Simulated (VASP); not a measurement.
TiB2: single point with LDA

TiB2:

```
Ti B
1.0
     3.02920    0.00000    0.00000
    -1.51460    2.62336    0.00000
     0.00000    0.00000    3.22840
Ti B
1 2
Cartesian
  0.0000 0.0000 0.0000
  0.0000 1.7489 1.6142
  1.5146 0.8745 1.6142
```

```yaml
Program: VASP 6.6.1
Task: single point
Functional: LDA
Potentials_or_basis: VASP PAW LDA potentials, release 64 (Ti_sv, B)
Cutoff: 500 eV
k_mesh: 6 × 6 × 6
Occupations: gaussian, width 0.1 eV
Spin: no spin polarisation
```

* Pressure: -10.5 GPa
* Band gap on the k mesh: zero (bands 9 and 10 overlap by 0.39 eV)

Stress tensor (GPa, compression positive):
```
 -9.38   0.00   0.00
  0.00  -9.38   0.00
  0.00   0.00 -12.61
```

Levels at points of the mesh, in eV from the Fermi level:
```tsv
k point	band 6	band 7	band 8	band 9	band 10	band 11	band 12	band 13
(0.00, 0.00, 0.00)	-2.34	-2.34	-2.02	-1.88	2.11	2.11	3.89	3.89
(0.50, 0.00, 0.00)	-8.78	-2.98	-2.97	-2.01	1.56	2.98	3.45	3.63
(0.00, 0.00, 0.50)	-7.27	-0.29	-0.29	0.05	0.05	0.68	0.68	1.84
(0.50, 0.00, 0.50)	-7.17	-4.37	-3.54	-2.80	2.68	3.16	4.73	4.80
```

Wall time 5.5 s on 1 thread of Intel Xeon 8481C, on a shared host, peak memory 0.13 GiB.

Caveat: the k points lie up to 0.40 Å⁻¹ apart.
